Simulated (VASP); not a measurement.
Set up this calculation in VASP 6.6.1, as the native input.

- Task: single point
- Functional: PBE
- Potentials or basis: VASP PAW PBE potentials, release 64 (Pa, S)
- Cutoff: 520 eV
- k mesh: 6 × 6 × 6
- Occupations: gaussian, width 0.05 eV
- Spin: collinear spin
- Starting moments: [1.01, -0.01] μB
- Hubbard terms: Pa f U = 3.0 eV
- Dipole correction: no
- Further INCAR settings: ALGO = Normal; EDIFF = 1e-06; NBANDS = 20; ISYM = 0

The structure of PaS lies in POSCAR:

```
PaS
1.0
    3.5165837378      0.0000000000      0.0000000000
    0.0000000000      3.5165837378      0.0000000000
    0.0000000000      0.0000000000      3.5165837378
Pa S
1 1
Direct
    0.0000000000      0.0000000000      0.0000000000
    0.5000000000      0.5000000000      0.5000000000
```

These files were run (other wordings do the same):

INCAR

```
SYSTEM = PaS
  ALGO = Normal
  EDIFF = 1E-6
  ENCUT = 520
  GGA = PE
  ISIF = 2
  ISMEAR = 0
  ISPIN = 2
  ISYM = 0
  LASPH = .True.
  LCHARG = .True.
  LDAU = .True.
  LDAUJ = 0 0
  LDAUL = 3 -1
  LDAUPRINT = 1
  LDAUTYPE = 2
  LDAUU = 3 0
  LELF = .True.
  LMAXMIX = 6
  LORBIT = 11
  LREAL = .False.
  LVHAR = .True.
  LWAVE = .False.
  MAGMOM = 1.01 -0.01
  NBANDS = 20
  NELM = 150
  PREC = Accurate
  SIGMA = 0.05
```

KPOINTS

```
k-points
0
Gamma
  6 6 6
  0 0 0
```

Potentials or basis: VASP PAW PBE potentials, release 64 (Pa, S).

Launch:

```sh
$ cat potpaw_PBE.64/Pa/POTCAR potpaw_PBE.64/S/POTCAR > POTCAR
$ mpirun -np 1 vasp_std > vasp.out
```

Results of the run:

```yaml
Pressure: -6.3 GPa
Band_gap_on_the_k_mesh: zero (filled and empty bands overlap)
Net_moment: 1.01 μB per cell
Site_moments: Pa +0.95; S -0.03 μB
Valence_electrons_inside_the_program's_atomic_spheres: Pa 10.54; S 3.69
```

Caveat: the cell stands under tension; spin-orbit coupling is left out, which moves the levels of the heavy elements.

Wall time 120 s on 1 thread of Intel(R) Xeon(R) 6975P-C (Granite Rapids), with other jobs on the host, peak memory 0.3 GiB.
